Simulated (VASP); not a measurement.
Set up this calculation in VASP 6.6.1, as the native input.

```
Task                   : single point
Functional             : PBE
Potentials or basis    : VASP PAW PBE potentials, release 64 (Ga_d, Sn_d, O)
Cutoff                 : 520 eV
k mesh                 : 12 × 12 × 4
Occupations            : gaussian, width 0.1 eV
Spin                   : no spin polarisation
Dipole correction      : no
Further INCAR settings : ALGO = Normal; EDIFF = 1e-06; NBANDS = 34
```

The structure of Ga2SnO2 lies in POSCAR:

```
Ga2SnO2
1.0
    3.0917745202      0.0000000000      0.0000000000
   -1.5458872601      2.6775552773      0.0000000000
    0.0000000000      0.0000000000      9.3184137032
Ga Sn O
2 1 2
Direct
    0.6666666667      0.3333333333      0.3721386199
    0.3333333333      0.6666666667      0.6278613801
    0.0000000000      0.0000000000      0.0000000000
    0.3333333333      0.6666666667      0.2689860111
    0.6666666667      0.3333333333      0.7310139889
```

The input as run:

INCAR

```
  PREC = Accurate
  ENCUT = 520
  EDIFF = 1E-6
  ISMEAR = 0
  SIGMA = 0.1
  LREAL = False
  LASPH = True
  NELM = 60
  ALGO = Normal
  ISIF = 2
  LWAVE = False
  LCHARG = False
  GGA = PE
  NBANDS = 34
```

KPOINTS

```
Automatic mesh
0
Gamma
  12 12 4
```

Potentials or basis: VASP PAW PBE potentials, release 64 (Ga_d, Sn_d, O).

Command:

```sh
$ cat potpaw_PBE.64/Ga_d/POTCAR potpaw_PBE.64/Sn_d/POTCAR potpaw_PBE.64/O/POTCAR > POTCAR
$ mpirun -np 1 vasp_std > vasp.out
```

Results of the run:

```yaml
Pressure: 0.3 GPa
Largest_force: 0.067 eV/Å
Band_gap_on_the_k_mesh: zero (bands 26 and 27 overlap by 1.96 eV)
```

Caveat: spin-orbit coupling is left out, which moves the levels of the heavy elements.

Wall time 4.6 min on 1 thread of Intel Xeon 8259CL, with other jobs on the host, peak memory 0.3 GiB.
